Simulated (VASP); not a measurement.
# ZnCd2SeS2 (P-3m1) in VASP: notebook, part 2 of 2

VASP 6.6.1. Earlier steps stand in the parts before.

## 3. Relaxation of cell and atoms, PBE

This run uses another cell than the first one, of 20.61 Å³/atom.

INCAR reads:

```
PREC     = Accurate       # precision mode
ENCUT    = 500            # plane-wave cutoff, eV
EDIFF    = 1E-7           # SCF threshold, eV
ISMEAR   = 0              # smearing method
SIGMA    = 0.15           # smearing width, eV
LREAL    = False          # projectors in reciprocal space
LASPH    = True           # aspherical terms in the spheres
NELM     = 120            # most SCF steps
ALGO     = Normal         # electronic algorithm
ISIF     = 3              # what is computed and relaxed
LWAVE    = False          # write WAVECAR
LCHARG   = False          # write CHGCAR
GGA      = PE             # functional
IBRION   = 2              # ionic algorithm
NSW      = 36             # ionic steps
EDIFFG   = -0.08          # ionic threshold
GGA_COMPAT= False        
NELMIN   = 4
```

KPOINTS reads:

```
Automatic mesh
0
Gamma
  3 3 2
```

POSCAR reads:

```
ZnCd2SeS2
1.0
    4.4228675600      0.0000000000      0.0000000000
   -2.2114337800      3.8303156600      0.0000000000
    0.0000000000      0.0000000000      7.3004193500
Zn Cd Se S
1 2 1 2
Direct
    0.0000000000      0.0000000000      0.5000000000
    0.3333333300      0.6666666700      0.3316380100
    0.6666666700      0.3333333300      0.6683619900
    0.0000000000      0.0000000000      0.0000000000
    0.3333333300      0.6666666700      0.7380549900
    0.6666666700      0.3333333300      0.2619450100
```

Potentials or basis: VASP PAW PBE potentials, release 64 (Zn, Cd, Se, S).

Command:

```sh
cat potpaw_PBE.64/Zn/POTCAR potpaw_PBE.64/Cd/POTCAR potpaw_PBE.64/Se/POTCAR potpaw_PBE.64/S/POTCAR > POTCAR
mpirun -np 1 vasp_std > vasp.out
```

OUTCAR:

```text
PREC = Accurate
   ENCUT = 500
   EDIFF = 1E-7
   ISMEAR = 0
   LREAL = False
   LASPH = True
   NELM = 120
   ISIF = 3
   GGA = PE
   IBRION = 2
   NSW = 36
   EDIFFG = -0.08
   NELMIN = 4

 ion  position               nearest neighbor table
   1  0.000  0.000  0.500-   2 2.83   3 2.83   2 2.83   3 2.83   3 2.83   2 2.83
   2  0.333  0.667  0.332-   6 2.60   6 2.60   6 2.60   1 2.83   1 2.83   1 2.83   5 2.97   3 3.54
                             3 3.54   3 3.54
   3  0.667  0.333  0.668-   5 2.60   5 2.60   5 2.60   1 2.83   1 2.83   1 2.83   6 2.97   2 3.54
                             2 3.54   2 3.54
   4  0.000  0.000  0.000-
   5  0.333  0.667  0.738-   3 2.60   3 2.60   3 2.60   2 2.97
   6  0.667  0.333  0.262-   2 2.60   2 2.60   2 2.60   3 2.97

  LATTYP: Found a hexagonal cell.
 ALAT       =     4.4228675600
 C/A-ratio  =     1.6506077225

  Lattice vectors:

 A1 = (   4.4228675600,   0.0000000000,   0.0000000000)
 A2 = (  -2.2114337800,   3.8303156600,   0.0000000000)
 A3 = (   0.0000000000,   0.0000000000,   7.3004193500)

Analysis of symmetry for initial positions (statically):
=====================================================================
 Subroutine PRICEL returns:
 Original cell was already a primitive cell.

 Routine SETGRP: Setting up the symmetry group for a
 hexagonal supercell.

 Subroutine GETGRP returns: Found 12 space group operations
 (whereof 12 operations were pure point group operations)
 out of a pool of 24 trial point group operations.

The static configuration has the point symmetry D_3d.

Analysis of symmetry for dynamics (positions and initial velocities):
=====================================================================
 Subroutine PRICEL returns:
 Original cell was already a primitive cell.

 Routine SETGRP: Setting up the symmetry group for a
 hexagonal supercell.

 Subroutine GETGRP returns: Found 12 space group operations
 (whereof 12 operations were pure point group operations)
 out of a pool of 24 trial point group operations.

The dynamic configuration has the point symmetry D_3d.

 Subroutine INISYM returns: Found 12 space group operations
 (whereof 12 operations are pure point group operations),
[... 125 lines left out ...]

 number of electron      54.0000008 magnetization

 Free energy of the ion-electron system (eV)
  ---------------------------------------------------
  ext. energy  EPLUGINS =         0.00000000
  ---------------------------------------------------
  free energy    TOTEN  =       -12.92009631 eV

  energy without entropy =      -12.85080653  energy(sigma->0) =      -12.88545142

------------------------ aborting loop because EDIFF is reached ----------------------------------------

  FORCE on cell =-STRESS in cart. coord.  units (eV):
  Direction    XX          YY          ZZ          XY          YZ          ZX
  --------------------------------------------------------------------------------------
  -------------------------------------------------------------------------------------
  Total        3.8451585      3.8451585      0.6104590      0.0000000      0.0000000     -0.0000000
  in kB       49.8125210     49.8125209      7.9082573      0.0000000      0.0000000     -0.0000000
  external PRESSURE =      35.8444330 kB  Pullay stress =       0.0000000 kB
[... 67 lines left out ...]
--------------------------------------- Ionic step        3  -------------------------------------------

 number of electron      53.9999993 magnetization

 E-fermi :   2.8610     XC(G=0):  -9.9957

 val. band max:        2.8398709510   @ k =   0.3333   0.0000   0.0000
 cond. band min:       2.8849238662   @ k =   0.3333   0.3333   0.0000
 fundamental gap:      0.0450529152
 Fermi energy:         2.8609514282

 k-point     1 :       0.0000    0.0000    0.0000
  band No.  band energies     occupation
      1     -10.7044      2.00000
      2     -10.1245      2.00000
      3      -8.4245      2.00000
      4      -6.1089      2.00000
      5      -6.1089      2.00000
      6      -6.0583      2.00000
[... 232 lines left out ...]
  FREE ENERGIE OF THE ION-ELECTRON SYSTEM (eV)
  ---------------------------------------------------
  free  energy   TOTEN  =       -13.0718279680 eV

  energy  without entropy=      -12.9957331301  energy(sigma->0) =      -13.03378055

[... ionic steps 4 to 13 ...]

--------------------------------------- Ionic step       14  -------------------------------------------

 number of electron      53.9999953 magnetization

------------------------ aborting loop because EDIFF is reached ----------------------------------------
[... 75 lines left out ...]
--------------------------------------- Ionic step       16  -------------------------------------------

 number of electron      53.9999984 magnetization

 Free energy of the ion-electron system (eV)
  ---------------------------------------------------
  ext. energy  EPLUGINS =         0.00000000
  ---------------------------------------------------
  free energy    TOTEN  =       -14.42474563 eV

  energy without entropy =      -14.35371809  energy(sigma->0) =      -14.38923186

 E-fermi :   3.1320     XC(G=0): -10.4282

 val. band max:        3.0733650985   @ k =   0.3333   0.0000   0.5000
 cond. band min:       3.1580246946   @ k =   0.3333   0.0000   0.5000
 fundamental gap:      0.0846595961
 Fermi energy:         3.1319919428

 k-point     1 :       0.0000    0.0000    0.0000
  band No.  band energies     occupation
      1     -10.2100      2.00000
      2      -8.8159      2.00000
      3      -8.5610      2.00000
      4      -5.1616      2.00000
      5      -5.1616      2.00000
      6      -5.1397      2.00000
[... 232 lines left out ...]
  FREE ENERGIE OF THE ION-ELECTRON SYSTEM (eV)
  ---------------------------------------------------
  free  energy   TOTEN  =       -14.4247456301 eV

  energy  without entropy=      -14.3537180854  energy(sigma->0) =      -14.38923186

 reached required accuracy - stopping structural energy minimisation
```

CONTCAR:

```text
ZnCd2SeS2
   1.00000000000000
     5.2164647494546168   -0.0000000000000002    0.0000000000000000
    -2.6082323747273084    4.5175909838666151    0.0000000000000000
    -0.0000000000000000    0.0000000000000000    5.2045342704833129
  Zn              Cd              Se              S
     1     2     1     2
Direct
     1.0000000000000000    0.0000000000000000    0.5000000000000000
     0.3333333300000021    0.6666666699999979    0.1572981861510849
     0.6666666699999979    0.3333333300000021    0.8427018138489148
     1.0000000000000000    1.0000000000000000    0.0000000000000000
     0.3333333300000021    0.6666666699999979    0.6478625810287548
     0.6666666699999979    0.3333333300000021    0.3521374189712451

  0.00000000E+00  0.00000000E+00  0.00000000E+00
  0.00000000E+00  0.00000000E+00  0.00000000E+00
  0.00000000E+00  0.00000000E+00  0.00000000E+00
  0.00000000E+00  0.00000000E+00  0.00000000E+00
  0.00000000E+00  0.00000000E+00  0.00000000E+00
  0.00000000E+00  0.00000000E+00  0.00000000E+00
```

It took 6.5 min on 1 thread of Intel Xeon 8481C, shared host; peak memory 0.25 GiB.

What came out:

- Free energy: -14.4247 eV
- Relaxed volume: 20.44 Å³/atom
- Relaxed cell: a = 5.216 Å, b = 5.216 Å, c = 5.205 Å, α = 90.00°, β = 90.00°, γ = 120.00°
- Space group after relaxing (to 0.1 Å): P-3m1 (No. 164)
- Energy gained by relaxing: 250.8 meV/atom
- Ionic steps: 16
- Pressure after relaxing: 0.3 GPa
- Largest force after relaxing: 0.038 eV/Å
- Band gap on the k mesh: zero (bands 27 and 28 overlap by 0.45 eV)

Forces on the atoms (eV/Å):
```
Zn   0.000  0.000  0.000
Cd   0.000  0.000 -0.038
Cd   0.000  0.000  0.038
Se   0.000  0.000  0.000
S    0.000  0.000  0.034
S    0.000  0.000 -0.034
```

Stress tensor (GPa, compression positive):
```
 0.50  0.00  0.00
 0.00  0.50  0.00
 0.00  0.00 -0.19
```

The path:
| step | energy change (eV) | largest force (eV/Å) | pressure (GPa) | volume (Å³) |
| --- | --- | --- | --- | --- |
| 1 | 0.0000 | 0.7633 | 3.58 | 123.68 |
| 2 | -0.1511 | 0.6144 | -0.91 | 132.09 |
| 3 | -0.1517 | 0.6049 | -1.16 | 132.65 |
| 4 | -0.2268 | 0.5887 | -1.11 | 131.82 |
| 5 | -0.4377 | 0.5488 | -0.91 | 129.24 |
| 6 | -0.7957 | 0.7386 | -0.14 | 123.67 |
| 7 | -1.1435 | 0.1860 | 6.41 | 110.85 |
| 8 | -1.1845 | 0.1461 | 5.99 | 111.37 |
| 9 | -1.2882 | 0.0492 | 4.94 | 112.90 |
| 10 | -1.3969 | 0.3688 | 3.92 | 115.80 |
| 11 | -1.3963 | 0.5081 | 3.91 | 116.48 |
| 12 | -1.4462 | 0.3730 | 2.52 | 118.30 |
| 13 | -1.4872 | 0.1408 | -0.23 | 122.59 |
| 14 | -1.4874 | 0.1525 | -0.08 | 122.31 |
| 15 | -1.4938 | 0.1091 | 0.00 | 122.40 |
| 16 | -1.5046 | 0.0380 | 0.27 | 122.65 |

Final structure:
```
Zn Cd Se S
1.0
     5.21646    0.00000    0.00000
    -2.60823    4.51759    0.00000
     0.00000    0.00000    5.20453
Zn Cd Se S
1 2 1 2
Direct
  0.00000 0.00000 0.50000
  0.33333 0.66667 0.15730
  0.66667 0.33333 0.84270
  0.00000 0.00000 0.00000
  0.33333 0.66667 0.64786
  0.66667 0.33333 0.35214
```

Caveat: the k points lie up to 0.60 Å⁻¹ apart in the final cell; semilocal functionals underestimate gaps, and a narrow one can read as zero; a cell axis changed by over 15 % at a fixed basis, so the end point is rough; the relaxation stopped at a loose force limit of 0.08 eV/Å, so its end isn't a converged minimum.

The gap in the log of VASP goes by the Fermi energy; the results here count the filled bands.